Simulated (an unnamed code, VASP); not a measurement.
## Two plane-wave programs on KScSe2

```
CELL_PARAMETERS angstrom
3.87437 0.00000 0.00000
0.00000 5.84665 0.00000
0.00000 0.00000 9.00772
ATOMIC_POSITIONS crystal
K 0.00000 0.00000 0.89261
K 0.50000 0.50000 0.10739
Se 0.00000 0.50000 0.81001
Se 0.50000 0.00000 0.18999
Se 0.00000 0.50000 0.40530
Se 0.50000 0.00000 0.59470
Sc 0.00000 0.00000 0.38643
Sc 0.50000 0.50000 0.61357
```

Alike in both runs: task single point; functional r2SCAN; k mesh 6 × 4 × 2; no spin polarisation.

|  | VASP | unnamed code |
| --- | --- | --- |
| version | VASP 6.6.1 | unnamed code |
| potentials or method | VASP PAW PBE potentials, release 64 (K_sv, Se, Sc_sv) | plane waves, PAW |
| plane-wave cutoff (eV) | 520 | 500 |
| occupations | gaussian, width 0.01 eV | fixed |
| valence electrons in the cell | 64 | 104 |

```csv
,VASP,unnamed code,unnamed code less VASP
gap on the k mesh at the Fermi level (eV),1.68,1.67,-0.009
pressure (GPa),1.9,1.7,-0.19
rms of the force components (eV/Å),0.080,0.069,-0.0110
```

VASP's potentials were made for PBE, not for r2SCAN. VASP's potentials hold 64 valence electrons a cell and the unnamed code's 104, so a difference there can come from the potentials and not from the codes.

How long it took:

- unnamed code: 22 s of wall time on 2 threads of an Arm Neoverse V2, started by `dft run input.yaml --threads 2 --pin off --max-ram 3686MiB --backend cpu --events-out ev --progress --plain --runs-dir out`.

Each time is that of a single run on a shared host, so it is rough. A time includes anything else that the run computed. The unnamed code was a development build. These times show the scale of the cost.
